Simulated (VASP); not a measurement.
# Ni (P6_3/mmc) in VASP: single point with PBEsol

Aim: the single point of Ni with PBEsol.

All numbers are computed with VASP 6.6.1; they aren't measurements. Logs are shortened: lines on timing, memory, paths and dates and some standing lists are left out, and cuts for length are marked.

## 1. The cell of the first run

The structure is hexagonal, space group P6_3/mmc (No. 194). The conventional cell has a = 2.273 Å, b = 2.273 Å, c = 3.728 Å, α = 90.00°, β = 90.00°, γ = 120.00°. Within 3.0 Å of Ni (site symmetry -6m2) lie 12 Ni at 2.27 to 2.28 Å.

This isn't the form of Ni at room conditions, which is fcc.

## 2. Single point, PBEsol, collinear spin, ferromagnetic start

The input, INCAR:

```
SYSTEM = Ni
PREC = Accurate
ENCUT = 520
EDIFF = 1E-6
ISMEAR = -1
SIGMA = 0.1
LREAL = .False.
LASPH = .True.
NELM = 150
ALGO = Normal
ISIF = 2
LWAVE = .False.
LCHARG = .False.
ISPIN = 2
MAGMOM = 1 1
LORBIT = 11
LMAXMIX = 4
GGA = PS
ISYM = 0
NBANDS = 21
KPAR = 4
```

The input, KPOINTS:

```
Automatic mesh
0
Gamma
  18 18 10
  0.5 0.5 0.5
```

The input, POSCAR:

```
Ni
1.0
    2.2734791739      0.0000000000      0.0000000000
   -1.1367395870      1.9688907196      0.0000000000
    0.0000000000      0.0000000000      3.7276092320
Ni
2
Direct
    0.3333333333      0.6666666667      0.2500000000
    0.6666666667      0.3333333333      0.7500000000
```

Potentials or basis: VASP PAW PBE potentials, release 64 (Ni).

The run is started by

```
$ cat potpaw_PBE.64/Ni/POTCAR > POTCAR
$ mpirun -np 4 vasp_std > vasp.out
```

OUTCAR:

```text
SYSTEM = Ni
   PREC = Accurate
   ENCUT = 520
   EDIFF = 1E-6
   ISMEAR = -1
   LREAL = .False.
   LASPH = .True.
   NELM = 150
   ISIF = 2
   ISPIN = 2
   LORBIT = 11
   GGA = PS
   ISYM = 0

 ion  position               nearest neighbor table
   1  0.333  0.667  0.250-   2 2.28   2 2.28   2 2.28   2 2.28   2 2.28   2 2.28
   2  0.667  0.333  0.750-   1 2.28   1 2.28   1 2.28   1 2.28   1 2.28   1 2.28

IMPORTANT INFORMATION: All symmetrisations will be switched off!
NOSYMM: (Re-)initialisation of all symmetry stuff for point group C_1.

----------------------------------------------------------------------------------------

                                     Primitive cell

  volume of cell :      16.6856

  direct lattice vectors                    reciprocal lattice vectors
     2.273479174  0.000000000  0.000000000     0.439854480  0.253950102  0.000000000
    -1.136739587  1.968890720  0.000000000     0.000000000  0.507900205  0.000000000
     0.000000000  0.000000000  3.727609232     0.000000000  0.000000000  0.268268463

  length of vectors
     2.273479174  2.273479174  3.727609232     0.507900205  0.507900205  0.268268463

  position of ions in fractional coordinates (direct lattice)
     0.333333333  0.666666667  0.250000000
     0.666666667  0.333333333  0.750000000

  ion indices of the primitive-cell ions
   primitive index   ion index
                 1           1
                 2           2

----------------------------------------------------------------------------------------

 KPOINTS: Automatic mesh

Automatic generation of k-mesh.
 Grid dimensions read from file:
 generate k-points for:   18   18   10

 Generating k-lattice:

  Cartesian coordinates                     Fractional coordinates (reciprocal lattice)
     0.024436360  0.014108339  0.000000000     0.055555556  0.000000000  0.000000000
     0.000000000  0.028216678  0.000000000     0.000000000  0.055555556  0.000000000
     0.000000000  0.000000000  0.026826846     0.000000000  0.000000000  0.100000000

  Length of vectors
     0.028216678  0.028216678  0.026826846

  Shift w.r.t. Gamma in fractional coordinates (k-lattice)
     0.500000000  0.500000000  0.500000000

 Subroutine IBZKPT returns following result:
 ===========================================

 Found   4860 irreducible k-points:

 Following reciprocal coordinates:
            Coordinates               Weight
  0.027778  0.027778  0.050000      2.000000
 -0.027778  0.055556  0.050000      2.000000
 -0.055556  0.027778  0.050000      2.000000
 -0.027778 -0.027778  0.050000      2.000000
  0.027778 -0.055556  0.050000      2.000000
  0.055556 -0.027778  0.050000      2.000000
[... 16 lines left out ...]
  0.027778 -0.166667  0.050000      2.000000
  0.166667 -0.138889  0.050000      2.000000
 [... further k-points ...]
   k-points           NKPTS =   4860   k-points in BZ     NKDIM =   4860   number of bands    NBANDS=     21
   number of dos      NEDOS =    301   number of ions     NIONS =      2
   total plane-waves  NPLWV =   9072
   dimension x,y,z NGX =    18 NGY =   18 NGZ =   28
   dimension x,y,z NGXF=    36 NGYF=   36 NGZF=   56
   ions per type =               2
   NGX,Y,Z   is equivalent  to a cutoff of  13.16, 13.16, 12.49 a.u.
   NGXF,Y,Z  is equivalent  to a cutoff of  26.32, 26.32, 24.98 a.u.
 SYSTEM =  Ni
   PREC   = accura    normal or accurate (medium, high low for compatibility)
   ISTART =      0    job   : 0-new  1-cont  2-samecut
   ICHARG =      2    charge: 1-file 2-atom 10-const
   ISPIN  =      2    spin polarized calculation?
   LNONCOLLINEAR =      F non collinear calculations
   LSORBIT =      F    spin-orbit coupling
   LASPH  =      T    aspherical Exc in radial PAW
   ENCUT  =  520.0 eV  38.22 Ry    6.18 a.u.   4.23  4.23  6.93*2*pi/ulx,y,z
   NELM   =    150;   NELMIN=  2; NELMDL= -5     # of ELM steps
   EDIFF  = 0.1E-05   stopping-criterion for ELM
   LREAL  =      F    real-space projection
   EDIFFG = 0.1E-04   stopping-criterion for IOM
   NSW    =      0    number of steps for IOM
   IBRION =     -1    ionic relax: 0-MD 1-quasi-New 2-CG
   NFREE  =      0    steps in history (QN), initial steepest desc. (CG)
   ISIF   =      2    stress and relaxation
   ISYM   =      0    0-nonsym 1-usesym 2-fastsym
   POTIM  = 0.5000    time-step for ionic-motion
   TEBEG  =    0.0;   TEEND  =   0.0 temperature during run
   PSTRESS=    0.0 pullay stress
   NELECT =      20.0000    total number of electrons
   NUPDOWN=      -1.0000    fix difference up-down
   EMIN   =  10.00;   EMAX   =-10.00  energy-range for DOS
   EFERMI =   0.00;   METHOD = LEGACY
   ISMEAR =    -1;   SIGMA  =   0.10  broadening in eV -4-tet -1-fermi 0-gaus
   EFERMI_NEDOS =   21; number of points for ismear=-14 and -15
   IALGO  =     38    algorithm
   IMIX   =      4    mixing-type and parameters
     AMIX     =   0.40;   BMIX     =  1.00
     AMIX_MAG =   1.60;   BMIX_MAG =  1.00
  volume/ion in A,a.u.               =       8.34        56.30
  Fermi-wavevector in a.u.,A,eV,Ry     =   1.739017  3.286266 41.146471  3.024180
  Thomas-Fermi vector in A             =   2.811938
   LORBIT       =     11    0 simple, 1 ext, 2 COOP (PROOUT), +10 PAW based schemes
   GGA     = PS    functional components
   LHFCALC =     F    Hartree Fock is set to
   AEXX    =    0.0000 exact exchange contribution
   IVDW    =     0    specifies the selected vdW correction
   LEPSILON=     F    determine dielectric tensor
   LRPA    =     F    only Hartree local field effects (RPA)
 spin polarized calculation
  energy-cutoff  :      520.00
  volume of cell :       16.69
 maximum number of plane-waves:       464
 NGX is ok and might be reduce to    18

 number of electron      19.9999986 magnetization       1.0627694

 Free energy of the ion-electron system (eV)
  ---------------------------------------------------
  ext. energy  EPLUGINS =         0.00000000
  ---------------------------------------------------
  free energy    TOTEN  =       -11.38498248 eV

  energy without entropy =      -11.28337034  energy(sigma->0) =      -11.33417641

 E-fermi :  13.5380     XC(G=0): -15.0888

 val. band max:       13.5378685544   @ k =  -0.3056   0.5000  -0.0500
 cond. band min:      13.5382793146   @ k =   0.1944  -0.3889   0.2500
 fundamental gap:      0.0004107601
 Fermi energy:        13.5380029283

 spin component 1

 k-point     1 :       0.0278    0.0278    0.0500
  band No.  band energies     occupation
      1       2.5795      1.00000
      2       7.0488      1.00000
      3      10.2181      1.00000
      4      10.4911      1.00000
      5      10.5173      1.00000
      6      10.8215      1.00000
[... 13 lines left out ...]
     20      45.9842      0.00000
     21      46.8108      0.00000

 k-point     2 :      -0.0278    0.0556    0.0500
  band No.  band energies     occupation
      1       2.5795      1.00000
      2       7.0488      1.00000
      3      10.2181      1.00000
      4      10.4911      1.00000
      5      10.5173      1.00000
      6      10.8215      1.00000
[... 13 lines left out ...]
     20      45.9842      0.00000
     21      46.8108      0.00000

 k-point     3 :      -0.0556    0.0278    0.0500
  band No.  band energies     occupation
      1       2.5795      1.00000
      2       7.0488      1.00000
      3      10.2181      1.00000
      4      10.4911      1.00000
      5      10.5173      1.00000
      6      10.8215      1.00000
[... 13 lines left out ...]
     20      45.9842      0.00000
     21      46.8108      0.00000
[... 457 lines left out ...]
 k-point    23 :       0.0278   -0.1667    0.0500
  band No.  band energies     occupation
      1       3.4733      1.00000
      2       7.5825      1.00000
      3       9.7766      1.00000
      4      10.1006      1.00000
      5      10.5648      1.00000
      6      10.8985      1.00000
[... 13 lines left out ...]
     20      46.6630      0.00000
     21      47.6029      0.00000

 k-point    24 :       0.1667   -0.1389    0.0500
  band No.  band energies     occupation
      1       3.4733      1.00000
      2       7.5825      1.00000
      3       9.7766      1.00000
      4      10.1006      1.00000
      5      10.5648      1.00000
      6      10.8985      1.00000
[... 13 lines left out ...]
     20      46.6630      0.00000
     21      47.6029      0.00000

 [... further k-points ...]

 Fermi energy:        13.5380029283

 spin component 2

 k-point     1 :       0.0278    0.0278    0.0500
  band No.  band energies     occupation
      1       2.5952      1.00000
      2       7.3806      1.00000
      3      10.7746      1.00000
      4      11.0457      1.00000
      5      11.0831      1.00000
      6      11.3884      1.00000
[... 13 lines left out ...]
     20      46.0825      0.00000
     21      46.8074      0.00000

 k-point     2 :      -0.0278    0.0556    0.0500
  band No.  band energies     occupation
      1       2.5952      1.00000
      2       7.3806      1.00000
      3      10.7746      1.00000
      4      11.0457      1.00000
      5      11.0831      1.00000
      6      11.3884      1.00000
[... 13 lines left out ...]
     20      46.0825      0.00000
     21      46.8074      0.00000

 k-point     3 :      -0.0556    0.0278    0.0500
  band No.  band energies     occupation
      1       2.5952      1.00000
      2       7.3806      1.00000
      3      10.7746      1.00000
      4      11.0457      1.00000
      5      11.0831      1.00000
      6      11.3884      1.00000
[... 13 lines left out ...]
     20      46.0825      0.00000
     21      46.8074      0.00000
[... 457 lines left out ...]
 k-point    23 :       0.0278   -0.1667    0.0500
  band No.  band energies     occupation
      1       3.4919      1.00000
      2       7.9376      1.00000
      3      10.2967      1.00000
      4      10.4479      1.00000
      5      11.1179      1.00000
      6      11.4634      1.00000
[... 13 lines left out ...]
     20      46.7345      0.00000
     21      47.7271      0.00000

 k-point    24 :       0.1667   -0.1389    0.0500
  band No.  band energies     occupation
      1       3.4919      1.00000
      2       7.9376      1.00000
      3      10.2967      1.00000
      4      10.4479      1.00000
      5      11.1179      1.00000
      6      11.4634      1.00000
[... 13 lines left out ...]
     20      46.7345      0.00000
     21      47.7271      0.00000

 [... further k-points ...]
[... 5 lines left out ...]
  --------------------------------------------------------------------------------------
  -------------------------------------------------------------------------------------
  Total        8.9068501      8.9068179      8.9272731     -0.0000273      0.0000000      0.0000000
  in kB      855.2473822    855.2442919    857.2084304     -0.0026229      0.0000000      0.0000037
  external PRESSURE =     855.9000348 kB  Pullay stress =       0.0000000 kB

 VOLUME and BASIS-vectors are now :
 -----------------------------------------------------------------------------
  energy-cutoff  :      520.00
  volume of cell :       16.69
      direct lattice vectors                 reciprocal lattice vectors
     2.273479174  0.000000000  0.000000000     0.439854480  0.253950102  0.000000000
    -1.136739587  1.968890720  0.000000000     0.000000000  0.507900205  0.000000000
     0.000000000  0.000000000  3.727609232     0.000000000  0.000000000  0.268268463

 POSITION                                       TOTAL-FORCE (eV/Angst)
 -----------------------------------------------------------------------------------
     -0.00000      1.31259      0.93190         0.000001     -0.000001      0.000000
      1.13674      0.65630      2.79571        -0.000001      0.000001     -0.000000
 -----------------------------------------------------------------------------------
    total drift:                               -0.000000     -0.000000     -0.000000

  FREE ENERGIE OF THE ION-ELECTRON SYSTEM (eV)
  ---------------------------------------------------
  free  energy   TOTEN  =       -11.3849824764 eV

  energy  without entropy=      -11.2833703395  energy(sigma->0) =      -11.33417641

 total charge

# of ion       s       p       d       tot
------------------------------------------
    1        0.635   0.795   8.511   9.941
    2        0.635   0.795   8.511   9.941
--------------------------------------------------
tot          1.270   1.591  17.021  19.882

 magnetization (x)

# of ion       s       p       d       tot
------------------------------------------
    1       -0.005  -0.023   0.548   0.520
    2       -0.005  -0.023   0.548   0.520
--------------------------------------------------
tot         -0.010  -0.046   1.096   1.040
```

Run time: 20 min. Hardware: 4 MPI ranks of Oxide Virtual Turin-like, shared host; peak memory 2.1 GiB.

Results:

```
Free energy                                           : -11.3850 eV
Pressure                                              : 85.6 GPa
Net moment                                            : 1.06 μB per cell
Site moments                                          : Ni +0.52 μB
Valence electrons inside the program's atomic spheres : Ni 9.94
```

Caveat: the cell stands under pressure; the PAW data sets were made with another functional, which shifts forces and pressure a little.
